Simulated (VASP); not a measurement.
# SnSe2 (Fm-3m) in VASP: notebook, part 2 of 2

VASP 6.6.1.

### Step 3. Single point, LDA

The input, INCAR:

```
PREC = Accurate
ENCUT = 500
EDIFF = 1E-6
ISMEAR = -1
SIGMA = 0.02
LREAL = False
LASPH = True
NELM = 120
ALGO = Normal
ISIF = 2
LWAVE = False
LCHARG = True
GGA = CA
LELF = True
LVHAR = True
NBANDS = 20
GGA_COMPAT = False
```

The input, KPOINTS:

```
regular mesh
0
Gamma
  4 4 4
```

The input, POSCAR:

```
SnSe2
1.0
    0.0000000000      3.4068553756      3.4068553756
    3.4068553756      0.0000000000      3.4068553756
    3.4068553756      3.4068553756      0.0000000000
Sn Se
1 2
Direct
    0.0000000000      0.0000000000      0.0000000000
    0.2500000000      0.2500000000      0.2500000000
    0.7500000000      0.7500000000      0.7500000000
```

Potentials or basis: VASP PAW LDA potentials, release 64 (Sn_d, Se).

Launch:

```bash
cat potpaw_LDA.64/Sn_d/POTCAR potpaw_LDA.64/Se/POTCAR > POTCAR
mpirun -np 1 vasp_std > vasp.out
```

OUTCAR:

```text
PREC = Accurate
   ENCUT = 500
   EDIFF = 1E-6
   ISMEAR = -1
   LREAL = False
   LASPH = True
   NELM = 120
   ISIF = 2
   GGA = CA

 ion  position               nearest neighbor table
   1  0.000  0.000  0.000-   3 2.95   3 2.95   3 2.95   2 2.95   3 2.95   2 2.95   2 2.95   2 2.95

   2  0.250  0.250  0.250-   1 2.95   1 2.95   1 2.95   1 2.95
   3  0.750  0.750  0.750-   1 2.95   1 2.95   1 2.95   1 2.95

  LATTYP: Found a face centered cubic cell.
 ALAT       =     6.8137107512

  Lattice vectors:

 A1 = (   0.0000000000,   3.4068553756,   3.4068553756)
 A2 = (   3.4068553756,   0.0000000000,   3.4068553756)
 A3 = (   3.4068553756,   3.4068553756,   0.0000000000)

Analysis of symmetry for initial positions (statically):
=====================================================================
 Subroutine PRICEL returns:
 Original cell was already a primitive cell.

 Routine SETGRP: Setting up the symmetry group for a
 face centered cubic supercell.

 Subroutine GETGRP returns: Found 48 space group operations
 (whereof 48 operations were pure point group operations)
 out of a pool of 48 trial point group operations.

The static configuration has the point symmetry O_h .

Analysis of symmetry for dynamics (positions and initial velocities):
=====================================================================
 Subroutine PRICEL returns:
 Original cell was already a primitive cell.

 Routine SETGRP: Setting up the symmetry group for a
 face centered cubic supercell.

 Subroutine GETGRP returns: Found 48 space group operations
 (whereof 48 operations were pure point group operations)
 out of a pool of 48 trial point group operations.

The dynamic configuration has the point symmetry O_h .

 Subroutine INISYM returns: Found 48 space group operations
 (whereof 48 operations are pure point group operations),
 and found     1 'primitive' translations

----------------------------------------------------------------------------------------

                                     Primitive cell

  volume of cell :      79.0844

  direct lattice vectors                    reciprocal lattice vectors
     0.000000000  3.406855376  3.406855376    -0.146762907  0.146762907  0.146762907
     3.406855376  0.000000000  3.406855376     0.146762907 -0.146762907  0.146762907
     3.406855376  3.406855376  0.000000000     0.146762907  0.146762907 -0.146762907

  length of vectors
     4.818021077  4.818021077  4.818021077     0.254200812  0.254200812  0.254200812

  position of ions in fractional coordinates (direct lattice)
     0.000000000  0.000000000  0.000000000
     0.250000000  0.250000000  0.250000000
     0.750000000  0.750000000  0.750000000

  ion indices of the primitive-cell ions
   primitive index   ion index
                 1           1
                 2           2
                 3           3

----------------------------------------------------------------------------------------

 KPOINTS: regular mesh

Automatic generation of k-mesh.
 Grid dimensions read from file:
 generate k-points for:    4    4    4

 Generating k-lattice:

  Cartesian coordinates                     Fractional coordinates (reciprocal lattice)
    -0.036690727  0.036690727  0.036690727     0.250000000  0.000000000  0.000000000
     0.036690727 -0.036690727  0.036690727     0.000000000  0.250000000  0.000000000
     0.036690727  0.036690727 -0.036690727     0.000000000  0.000000000  0.250000000

  Length of vectors
     0.063550203  0.063550203  0.063550203

  Shift w.r.t. Gamma in fractional coordinates (k-lattice)
     0.000000000  0.000000000  0.000000000

 Subroutine IBZKPT returns following result:
 ===========================================

 Found      8 irreducible k-points:

 Following reciprocal coordinates:
            Coordinates               Weight
  0.000000  0.000000  0.000000      1.000000
  0.250000  0.000000  0.000000      8.000000
  0.500000  0.000000  0.000000      4.000000
  0.250000  0.250000  0.000000      6.000000
  0.500000  0.250000  0.000000     24.000000
 -0.250000  0.250000  0.000000     12.000000
  0.500000  0.500000  0.000000      3.000000
 -0.250000  0.500000  0.250000      6.000000
   k-points           NKPTS =      8   k-points in BZ     NKDIM =      8   number of bands    NBANDS=     20
   number of dos      NEDOS =    301   number of ions     NIONS =      3
   total plane-waves  NPLWV =  46656
   dimension x,y,z NGX =    36 NGY =   36 NGZ =   36
   dimension x,y,z NGXF=    72 NGYF=   72 NGZF=   72
   ions per type =               1   2
   NGX,Y,Z   is equivalent  to a cutoff of  12.42, 12.42, 12.42 a.u.
   NGXF,Y,Z  is equivalent  to a cutoff of  24.84, 24.84, 24.84 a.u.
 SYSTEM =  unknown system
   PREC   = accura    normal or accurate (medium, high low for compatibility)
   ISTART =      0    job   : 0-new  1-cont  2-samecut
   ICHARG =      2    charge: 1-file 2-atom 10-const
   ISPIN  =      1    spin polarized calculation?
   LNONCOLLINEAR =      F non collinear calculations
   LSORBIT =      F    spin-orbit coupling
   LASPH  =      T    aspherical Exc in radial PAW
   ENCUT  =  500.0 eV  36.75 Ry    6.06 a.u.   8.78  8.78  8.78*2*pi/ulx,y,z
   NELM   =    120;   NELMIN=  2; NELMDL= -5     # of ELM steps
   EDIFF  = 0.1E-05   stopping-criterion for ELM
   LREAL  =      F    real-space projection
   EDIFFG = 0.1E-04   stopping-criterion for IOM
   NSW    =      0    number of steps for IOM
   IBRION =     -1    ionic relax: 0-MD 1-quasi-New 2-CG
   NFREE  =      0    steps in history (QN), initial steepest desc. (CG)
   ISIF   =      2    stress and relaxation
   ISYM   =      2    0-nonsym 1-usesym 2-fastsym
   POTIM  = 0.5000    time-step for ionic-motion
   TEBEG  =    0.0;   TEEND  =   0.0 temperature during run
   PSTRESS=    0.0 pullay stress
   NELECT =      26.0000    total number of electrons
   NUPDOWN=      -1.0000    fix difference up-down
   EMIN   =  10.00;   EMAX   =-10.00  energy-range for DOS
   EFERMI =   0.00;   METHOD = LEGACY
   ISMEAR =    -1;   SIGMA  =   0.02  broadening in eV -4-tet -1-fermi 0-gaus
   EFERMI_NEDOS =   21; number of points for ismear=-14 and -15
   IALGO  =     38    algorithm
   IMIX   =      4    mixing-type and parameters
     AMIX     =   0.40;   BMIX     =  1.00
     AMIX_MAG =   1.60;   BMIX_MAG =  1.00
  volume/ion in A,a.u.               =      26.36       177.90
  Fermi-wavevector in a.u.,A,eV,Ry     =   1.129888  2.135180 17.369851  1.276648
  Thomas-Fermi vector in A             =   2.266583
   LORBIT       =      0    0 simple, 1 ext, 2 COOP (PROOUT), +10 PAW based schemes
   GGA     = CA    functional components
   LHFCALC =     F    Hartree Fock is set to
   AEXX    =    0.0000 exact exchange contribution
   IVDW    =     0    specifies the selected vdW correction
   LEPSILON=     F    determine dielectric tensor
   LRPA    =     F    only Hartree local field effects (RPA)
 non-spin polarized calculation
  energy-cutoff  :      500.00
  volume of cell :       79.08
 maximum number of plane-waves:      2044
   NGX = 17   NGY = 17   NGZ = 17

 number of electron      25.9999999 magnetization

 Free energy of the ion-electron system (eV)
  ---------------------------------------------------
  ext. energy  EPLUGINS =         0.00000000
  ---------------------------------------------------
  free energy    TOTEN  =       -12.47492545 eV

  energy without entropy =      -12.46327420  energy(sigma->0) =      -12.46909982

 E-fermi :   4.3681     XC(G=0):  -9.7689

 val. band max:        4.3541027232   @ k =   0.5000   0.2500   0.0000
 cond. band min:       4.4165912424   @ k =  -0.2500   0.2500   0.0000
 fundamental gap:      0.0624885191
 Fermi energy:         4.3680636095

 k-point     1 :       0.0000    0.0000    0.0000
  band No.  band energies     occupation
      1     -16.8150      2.00000
      2     -16.8150      2.00000
      3     -16.8150      2.00000
      4     -16.7935      2.00000
      5     -16.7935      2.00000
      6      -9.6373      2.00000
[... 12 lines left out ...]
     19      10.3917      0.00000
     20      10.7777      0.00000
[... 139 lines left out ...]
 k-point     8 :      -0.2500    0.5000    0.2500
  band No.  band energies     occupation
      1     -16.8179      2.00000
      2     -16.8179      2.00000
      3     -16.8069      2.00000
      4     -16.7945      2.00000
      5     -16.7922      2.00000
      6      -8.0597      2.00000
[... 12 lines left out ...]
     19      13.3173      0.00000
     20      13.3174      0.00000

------------------------ aborting loop because EDIFF is reached ----------------------------------------

  FORCE on cell =-STRESS in cart. coord.  units (eV):
  Direction    XX          YY          ZZ          XY          YZ          ZX
  --------------------------------------------------------------------------------------
  -------------------------------------------------------------------------------------
  Total       -1.2011113     -1.2011113     -1.2011113      0.0000000      0.0000000      0.0000000
  in kB      -24.3333971    -24.3333971    -24.3333971      0.0000000      0.0000000      0.0000000
  external PRESSURE =     -24.3333971 kB  Pullay stress =       0.0000000 kB

 VOLUME and BASIS-vectors are now :
 -----------------------------------------------------------------------------
  energy-cutoff  :      500.00
  volume of cell :       79.08
      direct lattice vectors                 reciprocal lattice vectors
     0.000000000  3.406855376  3.406855376    -0.146762907  0.146762907  0.146762907
     3.406855376  0.000000000  3.406855376     0.146762907 -0.146762907  0.146762907
     3.406855376  3.406855376  0.000000000     0.146762907  0.146762907 -0.146762907

 POSITION                                       TOTAL-FORCE (eV/Angst)
 -----------------------------------------------------------------------------------
      0.00000      0.00000      0.00000        -0.000000      0.000000      0.000000
      1.70343      1.70343      1.70343         0.000000      0.000000      0.000000
      5.11028      5.11028      5.11028        -0.000000     -0.000000     -0.000000
 -----------------------------------------------------------------------------------
    total drift:                               -0.000000      0.000000      0.000000

  FREE ENERGIE OF THE ION-ELECTRON SYSTEM (eV)
  ---------------------------------------------------
  free  energy   TOTEN  =       -12.4749254459 eV

  energy  without entropy=      -12.4632741986  energy(sigma->0) =      -12.46909982
```

OSZICAR:

```text
N       E                     dE             d eps       ncg     rms          rms(c)
DAV:   1     0.199714296954E+03    0.19971E+03   -0.11678E+04   324   0.143E+03
DAV:   2     0.919070216032E+01   -0.19052E+03   -0.18472E+03   360   0.374E+02
DAV:   3    -0.119241375331E+02   -0.21115E+02   -0.20730E+02   396   0.110E+02
DAV:   4    -0.126478415703E+02   -0.72370E+00   -0.72264E+00   352   0.218E+01
DAV:   5    -0.126676783464E+02   -0.19837E-01   -0.19836E-01   420   0.369E+00    0.411E+00
DAV:   6    -0.124827161978E+02    0.18496E+00   -0.41382E-01   404   0.553E+00    0.249E+00
DAV:   7    -0.124778841069E+02    0.48321E-02   -0.37842E-02   348   0.114E+00    0.118E+00
DAV:   8    -0.124749883407E+02    0.28958E-02   -0.40910E-03   368   0.581E-01    0.857E-02
DAV:   9    -0.124749103753E+02    0.77965E-04   -0.29564E-04   424   0.177E-01    0.390E-02
DAV:  10    -0.124749264599E+02   -0.16085E-04   -0.61261E-05   336   0.620E-02    0.844E-03
DAV:  11    -0.124749254598E+02    0.10000E-05   -0.15219E-05   368   0.417E-02    0.280E-03
DAV:  12    -0.124749254459E+02    0.13960E-07   -0.12943E-06   240   0.786E-03
   1 F= -.12474925E+02 E0= -.12469100E+02  d E =-.116512E-01
```

Wall time 17 s (1 thread of Intel Xeon 8481C, shared host); peak memory 0.17 GiB.

Results:

| Item | Value |
| --- | --- |
| Free energy | -12.4749 eV |
| Pressure | -2.4 GPa |
| Band gap on the k mesh | zero (bands 13 and 14 overlap by 1.88 eV) |

Levels at points of the mesh, in eV from the Fermi level:
```
           k point  band 11  band 12  band 13  band 14  band 15  band 16
(0.00, 0.00, 0.00)    -2.77    -1.40    -1.40    -1.40     2.01     2.01
(0.50, 0.00, 0.00)    -2.90    -1.99    -1.99     1.12     4.08     4.08
(0.50, 0.50, 0.00)    -1.23     0.26     0.26     0.76     2.58     5.37
```

Caveat: the k points lie up to 0.40 Å⁻¹ apart, too coarse for converged energies and pressures of a metal; the structure was generated, so it needn't be the stable form of SnSe2; spin-orbit coupling is left out, which moves the levels of the heavy elements.

The gap in the log of VASP goes by the Fermi energy; the results here count the filled bands.